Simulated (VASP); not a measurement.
Input of a VASP 6.6.1 run:

Contents of INCAR:

```
PREC = Accurate ; ENCUT = 600
EDIFF = 1E-6 ; ISMEAR = 0
SIGMA = 0.1 ; LREAL = False
LASPH = True ; NELM = 120
ALGO = Normal ; ISIF = 2
LWAVE = False ; LCHARG = False
GGA = PS ; NBANDS = 16
GGA_COMPAT = False
```

The input KPOINTS:

```
regular mesh
0
Gamma
  18 18 18
```

Contents of POSCAR:

```
TiN
1.0
    0.0000000000      2.1019444281      2.1019444281
    2.1019444281      0.0000000000      2.1019444281
    2.1019444281      2.1019444281      0.0000000000
Ti N
1 1
Direct
    0.0000000000      0.0000000000      0.0000000000
    0.5000000000      0.5000000000      0.5000000000
```

Potentials or basis: VASP PAW PBE potentials, release 64 (Ti_sv, N).

The run is started by

```sh
$ cat potpaw_PBE.64/Ti_sv/POTCAR potpaw_PBE.64/N/POTCAR > POTCAR
$ mpirun -np 1 vasp_std > vasp.out
```

(1) What does it give for the pressure?

(2) Predict the band gap on the k mesh.

Answers

(1) 0.3 GPa.

(2) zero (an odd number of electrons rules out a gap without spin polarisation).

Caveat: the PAW data sets were made with another functional, which shifts forces and pressure a little; an odd number of electrons without spin polarisation forces a metal; a magnetic or distorted state may lie lower.

Run time: the PBEsol single point behind this (2 atoms in its input) took 1.9 min of wall time on one MPI rank of Intel Xeon (Emerald Rapids). The host was shared, so the time is rough.
